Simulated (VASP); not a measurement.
# AlAs (b) (Imm2) in VASP: notebook

The runs below take AlAs (b) through single point, with PBEsol.

Program: VASP 6.6.1. These are calculated values, not measurements. Logs are shortened: lines on timing, memory, paths and dates and some standing lists are left out, and cuts for length are marked.

## (1) The cell of the first run

The structure is orthorhombic, space group Imm2 (No. 44). The conventional cell has a = 3.996 Å, b = 4.032 Å, c = 5.652 Å, α = 90.00°, β = 90.00°, γ = 90.00°. Al (site symmetry mm2) has 4 As at 2.45 to 2.46 Å within 3.2 Å. As (site symmetry mm2) has 4 Al at 2.45 to 2.46 Å within 3.2 Å.

## (2) Single point, PBEsol

Input file INCAR:

```
PREC = Accurate
ENCUT = 500
EDIFF = 1E-6
ISMEAR = 0
SIGMA = 0.1
LREAL = False
LASPH = True
NELM = 120
ALGO = Normal
ISIF = 2
LWAVE = False
LCHARG = False
GGA = PS
NBANDS = 16
GGA_COMPAT = False
```

Input file KPOINTS:

```
regular mesh
0
Gamma
  4 4 4
```

Input file POSCAR:

```
AlAs
1.0
    3.9964148400      0.0000000000      0.0000000000
    0.0000000000      5.6517840676      0.0000000000
    0.0000000000      0.0000000000      4.0323195183
Al As
2 2
Direct
    0.0000000000      0.0000000000      0.0000000000
    0.5000000000      0.5000000000      0.5000000000
    0.0000000000      0.2500000000      0.5000000000
    0.5000000000      0.7500000000      0.0000000000
```

Potentials or basis: VASP PAW PBE potentials, release 64 (Al, As).

Started as:

```console
$ cat potpaw_PBE.64/Al/POTCAR potpaw_PBE.64/As/POTCAR > POTCAR
$ mpirun -np 1 vasp_std > vasp.out
```

OUTCAR:

```text
PREC = Accurate
   ENCUT = 500
   EDIFF = 1E-6
   ISMEAR = 0
   LREAL = False
   LASPH = True
   NELM = 120
   ISIF = 2
   GGA = PS

 ion  position               nearest neighbor table
   1  0.000  0.000  0.000-   4 2.45   4 2.45   3 2.46   3 2.46
   2  0.500  0.500  0.500-   3 2.45   3 2.45   4 2.46   4 2.46
   3  0.000  0.250  0.500-   2 2.45   2 2.45   1 2.46   1 2.46
   4  0.500  0.750  0.000-   1 2.45   1 2.45   2 2.46   2 2.46

  LATTYP: Found a simple orthorhombic cell.
 ALAT       =     3.9964148400
 B/A-ratio  =     1.0089842220
 C/A-ratio  =     1.4142135624

  Lattice vectors:

 A1 = (  -3.9964148400,   0.0000000000,   0.0000000000)
 A2 = (   0.0000000000,   0.0000000000,   4.0323195183)
 A3 = (   0.0000000000,   5.6517840676,   0.0000000000)

Analysis of symmetry for initial positions (statically):
=====================================================================
 Subroutine PRICEL returns following result:

  LATTYP: Found a body centered orthorhombic cell.
 ALAT       =     3.9964148400
 B/A-ratio  =     1.0089842220
 C/A-ratio  =     1.4142135624

  Lattice vectors:

 A1 = (   1.9982074200,   2.8258920338,   2.0161597591)
 A2 = (  -1.9982074200,   2.8258920338,  -2.0161597591)
 A3 = (  -1.9982074200,  -2.8258920338,   2.0161597591)

   2 primitive cells build up your supercell.

 Routine SETGRP: Setting up the symmetry group for a
 simple orthorhombic supercell.

 Subroutine GETGRP returns: Found  4 space group operations
 (whereof  4 operations were pure point group operations)
 out of a pool of  8 trial point group operations.

The static configuration has the point symmetry C_2v.

Analysis of symmetry for dynamics (positions and initial velocities):
=====================================================================
 Subroutine PRICEL returns following result:

  LATTYP: Found a body centered orthorhombic cell.
 ALAT       =     3.9964148400
 B/A-ratio  =     1.0089842220
 C/A-ratio  =     1.4142135624

  Lattice vectors:

 A1 = (   1.9982074200,   2.8258920338,   2.0161597591)
 A2 = (  -1.9982074200,   2.8258920338,  -2.0161597591)
 A3 = (  -1.9982074200,  -2.8258920338,   2.0161597591)

   2 primitive cells build up your supercell.

 Routine SETGRP: Setting up the symmetry group for a
 simple orthorhombic supercell.

 Subroutine GETGRP returns: Found  4 space group operations
 (whereof  4 operations were pure point group operations)
 out of a pool of  8 trial point group operations.

The dynamic configuration has the point symmetry C_2v.

 Subroutine INISYM returns: Found  4 space group operations
 (whereof  4 operations are pure point group operations),
 and found     2 'primitive' translations

----------------------------------------------------------------------------------------

                                     Primitive cell

  volume of cell :      45.5387

  direct lattice vectors                    reciprocal lattice vectors
     1.998207420  2.825892034  2.016159759    -0.000000000  0.176935281  0.247996220
    -1.998207420  2.825892034 -2.016159759    -0.250224274  0.176935281  0.000000000
    -1.998207420 -2.825892034  2.016159759    -0.250224274  0.000000000  0.247996220

  length of vectors
     4.005421183  4.005421183  4.005421183     0.304644414  0.306460896  0.352298613

  position of ions in fractional coordinates (direct lattice)
     0.000000000  0.000000000  0.000000000
     0.750000000  0.250000000  0.500000000

  ion indices of the primitive-cell ions
   primitive index   ion index
                 1           1
                 2           3

----------------------------------------------------------------------------------------

 KPOINTS: regular mesh

Automatic generation of k-mesh.
 Grid dimensions read from file:
 generate k-points for:    4    4    4

 Generating k-lattice:

  Cartesian coordinates                     Fractional coordinates (reciprocal lattice)
     0.062556068  0.000000000  0.000000000     0.250000000  0.000000000  0.000000000
     0.000000000  0.044233820  0.000000000     0.000000000  0.250000000  0.000000000
     0.000000000  0.000000000  0.061999055     0.000000000  0.000000000  0.250000000

  Length of vectors
     0.062556068  0.044233820  0.061999055

  Shift w.r.t. Gamma in fractional coordinates (k-lattice)
     0.000000000  0.000000000  0.000000000

 Subroutine IBZKPT returns following result:
 ===========================================

 Found     27 irreducible k-points:

 Following reciprocal coordinates:
            Coordinates               Weight
  0.000000  0.000000  0.000000      1.000000
  0.250000  0.000000  0.000000      2.000000
  0.500000  0.000000  0.000000      1.000000
  0.000000  0.250000  0.000000      2.000000
  0.250000  0.250000  0.000000      4.000000
  0.500000  0.250000  0.000000      2.000000
[... 16 lines left out ...]
  0.250000  0.250000  0.500000      4.000000
  0.500000  0.250000  0.500000      2.000000
 [... further k-points ...]
   k-points           NKPTS =     27   k-points in BZ     NKDIM =     27   number of bands    NBANDS=     16
   number of dos      NEDOS =    301   number of ions     NIONS =      4
   total plane-waves  NPLWV =  37800
   dimension x,y,z NGX =    30 NGY =   42 NGZ =   30
   dimension x,y,z NGXF=    60 NGYF=   84 NGZF=   60
   ions per type =               2   2
   NGX,Y,Z   is equivalent  to a cutoff of  12.48, 12.35, 12.37 a.u.
   NGXF,Y,Z  is equivalent  to a cutoff of  24.96, 24.71, 24.74 a.u.
 SYSTEM =  unknown system
   PREC   = accura    normal or accurate (medium, high low for compatibility)
   ISTART =      0    job   : 0-new  1-cont  2-samecut
   ICHARG =      2    charge: 1-file 2-atom 10-const
   ISPIN  =      1    spin polarized calculation?
   LNONCOLLINEAR =      F non collinear calculations
   LSORBIT =      F    spin-orbit coupling
   LASPH  =      T    aspherical Exc in radial PAW
   ENCUT  =  500.0 eV  36.75 Ry    6.06 a.u.   7.29 10.30  7.35*2*pi/ulx,y,z
   NELM   =    120;   NELMIN=  2; NELMDL= -5     # of ELM steps
   EDIFF  = 0.1E-05   stopping-criterion for ELM
   LREAL  =      F    real-space projection
   EDIFFG = 0.1E-04   stopping-criterion for IOM
   NSW    =      0    number of steps for IOM
   IBRION =     -1    ionic relax: 0-MD 1-quasi-New 2-CG
   NFREE  =      0    steps in history (QN), initial steepest desc. (CG)
   ISIF   =      2    stress and relaxation
   ISYM   =      2    0-nonsym 1-usesym 2-fastsym
   POTIM  = 0.5000    time-step for ionic-motion
   TEBEG  =    0.0;   TEEND  =   0.0 temperature during run
   PSTRESS=    0.0 pullay stress
   NELECT =      16.0000    total number of electrons
   NUPDOWN=      -1.0000    fix difference up-down
   EMIN   =  10.00;   EMAX   =-10.00  energy-range for DOS
   EFERMI =   0.00;   METHOD = LEGACY
   ISMEAR =     0;   SIGMA  =   0.10  broadening in eV -4-tet -1-fermi 0-gaus
   EFERMI_NEDOS =   21; number of points for ismear=-14 and -15
   IALGO  =     38    algorithm
   IMIX   =      4    mixing-type and parameters
     AMIX     =   0.40;   BMIX     =  1.00
     AMIX_MAG =   1.60;   BMIX_MAG =  1.00
  volume/ion in A,a.u.               =      22.77       153.66
  Fermi-wavevector in a.u.,A,eV,Ry     =   0.916877  1.732647 11.437924  0.840664
  Thomas-Fermi vector in A             =   2.041782
   LORBIT       =      0    0 simple, 1 ext, 2 COOP (PROOUT), +10 PAW based schemes
   GGA     = PS    functional components
   LHFCALC =     F    Hartree Fock is set to
   AEXX    =    0.0000 exact exchange contribution
   IVDW    =     0    specifies the selected vdW correction
   LEPSILON=     F    determine dielectric tensor
   LRPA    =     F    only Hartree local field effects (RPA)
 non-spin polarized calculation
 Gauss-broadening in eV      SIGMA  =   0.10
  energy-cutoff  :      500.00
  volume of cell :       91.08
 maximum number of plane-waves:      2332
 NGX is ok and might be reduce to    30
   NGX = 15   NGY = 21   NGZ = 15

 number of electron      16.0000002 magnetization

 Free energy of the ion-electron system (eV)
  ---------------------------------------------------
  ext. energy  EPLUGINS =         0.00000000
  ---------------------------------------------------
  free energy    TOTEN  =       -20.04758009 eV

  energy without entropy =      -20.04758009  energy(sigma->0) =      -20.04758009

 E-fermi :   4.2906     XC(G=0):  -9.1740

 val. band max:        3.7931189333   @ k =   0.0000   0.0000   0.0000
 cond. band min:       5.0791967630   @ k =   0.0000   0.0000   0.0000
 fundamental gap:      1.2860778297
 Fermi energy:         4.2906077828

 k-point     1 :       0.0000    0.0000    0.0000
  band No.  band energies     occupation
      1      -8.0836      2.00000
      2      -6.1058      2.00000
      3      -1.6361      2.00000
      4       1.5389      2.00000
      5       1.6225      2.00000
      6       3.7583      2.00000
[... 8 lines left out ...]
     15      12.4610      0.00000
     16      12.7143      0.00000

 k-point     2 :       0.2500    0.0000    0.0000
  band No.  band energies     occupation
      1      -7.6816      2.00000
      2      -6.1300      2.00000
      3      -1.3822      2.00000
      4       0.3431      2.00000
      5       1.3168      2.00000
      6       1.9179      2.00000
[... 8 lines left out ...]
     15      11.1220      0.00000
     16      11.8585      0.00000

 k-point     3 :       0.5000    0.0000    0.0000
  band No.  band energies     occupation
      1      -6.7298      2.00000
      2      -6.7298      2.00000
      3      -0.7855      2.00000
      4      -0.7855      2.00000
      5       0.9103      2.00000
      6       0.9103      2.00000
[... 8 lines left out ...]
     15      10.0129      0.00000
     16      10.0129      0.00000
[... 362 lines left out ...]
 k-point    23 :       0.2500    0.2500    0.5000
  band No.  band energies     occupation
      1      -6.4452      2.00000
      2      -6.4452      2.00000
      3      -1.2686      2.00000
      4      -1.2686      2.00000
      5       1.0203      2.00000
      6       1.0203      2.00000
[... 8 lines left out ...]
     15      10.6806      0.00000
     16      10.6806      0.00000

 k-point    24 :       0.5000    0.2500    0.5000
  band No.  band energies     occupation
      1      -6.1027      2.00000
      2      -6.1027      2.00000
      3      -1.5119      2.00000
      4      -1.5119      2.00000
      5       1.0734      2.00000
      6       1.0734      2.00000
[... 8 lines left out ...]
     15      12.5926      0.00000
     16      12.5926      0.00000

 [... further k-points ...]
[... 5 lines left out ...]
  --------------------------------------------------------------------------------------
  -------------------------------------------------------------------------------------
  Total        0.8625706      0.0990384      0.0694908      0.0000000      0.0000000      0.0000000
  in kB       15.1737936      1.7422199      1.2224373      0.0000000      0.0000000      0.0000000
  external PRESSURE =       6.0461503 kB  Pullay stress =       0.0000000 kB

 VOLUME and BASIS-vectors are now :
 -----------------------------------------------------------------------------
  energy-cutoff  :      500.00
  volume of cell :       91.08
      direct lattice vectors                 reciprocal lattice vectors
     3.996414840  0.000000000  0.000000000     0.250224274  0.000000000  0.000000000
     0.000000000  5.651784068  0.000000000     0.000000000  0.176935281  0.000000000
     0.000000000  0.000000000  4.032319518     0.000000000  0.000000000  0.247996220

 POSITION                                       TOTAL-FORCE (eV/Angst)
 -----------------------------------------------------------------------------------
      0.00000      0.00000      0.00000         0.000000      0.071552     -0.000000
      1.99821      2.82589      2.01616        -0.000000      0.071552     -0.000000
      0.00000      1.41295      2.01616        -0.000000     -0.071552     -0.000000
      1.99821      4.23884      0.00000        -0.000000     -0.071552      0.000000
 -----------------------------------------------------------------------------------
    total drift:                                0.000000     -0.000031      0.000000

  FREE ENERGIE OF THE ION-ELECTRON SYSTEM (eV)
  ---------------------------------------------------
  free  energy   TOTEN  =       -20.0475800873 eV

  energy  without entropy=      -20.0475800873  energy(sigma->0) =      -20.04758009
```

Wall time 26 s (1 thread of Intel Xeon Platinum 8259CL at 2.50GHz (Skylake/Cascade Lake), shared host); peak memory 0.2 GiB.

Results:

```yaml
Free_energy: -20.0476 eV
Pressure: 0.6 GPa
Largest_force: 0.072 eV/Å
Band_gap_on_the_k_mesh: 1.29 eV
```

Forces in eV/Å, atoms in the order of the input:
```
Al   0.000  0.072  0.000
Al   0.000  0.072  0.000
As   0.000 -0.072  0.000
As   0.000 -0.072  0.000
```

Caveat: the PAW data sets were made with another functional, which shifts forces and pressure a little. A k mesh can miss the band edges.

(Continued in part 2 of 2.)
